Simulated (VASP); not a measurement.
Input of a VASP 6.6.1 run:

Contents of INCAR:

```
PREC     = Accurate       # precision mode
ENCUT    = 600            # plane-wave cutoff, eV
EDIFF    = 1E-7           # SCF threshold, eV
ISMEAR   = -1             # smearing method
SIGMA    = 0.02           # smearing width, eV
LREAL    = False          # projectors in reciprocal space
LASPH    = True           # aspherical terms in the spheres
NELM     = 60             # most SCF steps
ALGO     = Normal         # electronic algorithm
ISIF     = 3              # what is computed and relaxed
LWAVE    = False          # write WAVECAR
LCHARG   = False          # write CHGCAR
LDIPOL   = True         
IDIPOL   = 3            
DIPOL    = 0.5 0.5 0.302
GGA      = CA             # functional
IBRION   = 2              # ionic algorithm
NSW      = 80             # ionic steps
EDIFFG   = -0.005         # ionic threshold
```

The input KPOINTS:

```
Automatic mesh
0
Gamma
  12 12 1
```

Contents of POSCAR:

```
CrSeS
1.0
    3.1405760111      0.0000000000      0.0000000000
   -1.5702880055      2.7198186081      0.0000000000
    0.0000000000      0.0000000000     29.8097977360
Cr S Se
1 1 1
Direct
    0.0000000000      0.0000000000      0.3047403499
    0.3333333333      0.6666666667      0.3517217541
    0.6666666667      0.3333333333      0.2492803716
```

Potentials or basis: VASP PAW LDA potentials, release 64 (Cr_pv, S, Se).

The run is started by

```sh
$ cat potpaw_LDA.64/Cr_pv/POTCAR potpaw_LDA.64/S/POTCAR potpaw_LDA.64/Se/POTCAR > POTCAR
$ mpirun -np 1 vasp_std > vasp.out
```

(1) What does it give for the space group after relaxing (to 0.1 Å)?

(2) What does it give for the band gap on the k mesh?

(3) Predict the relaxed cell.

Results:

(1) P3m1 (No. 156).

(2) zero (filled and empty bands touch).

(3) a = 3.038 Å, b = 3.038 Å, c = 29.779 Å, α = 90.00°, β = 90.00°, γ = 120.00°.

Caveat: the relaxation moved the vacuum too, so the length across it says nothing of the material; the run has no spin polarisation.

The LDA cell relaxation behind this (3 atoms in its input) took 12 min of wall time on one MPI rank of Intel Xeon 6975P-C (Granite Rapids). The host was shared with other jobs.
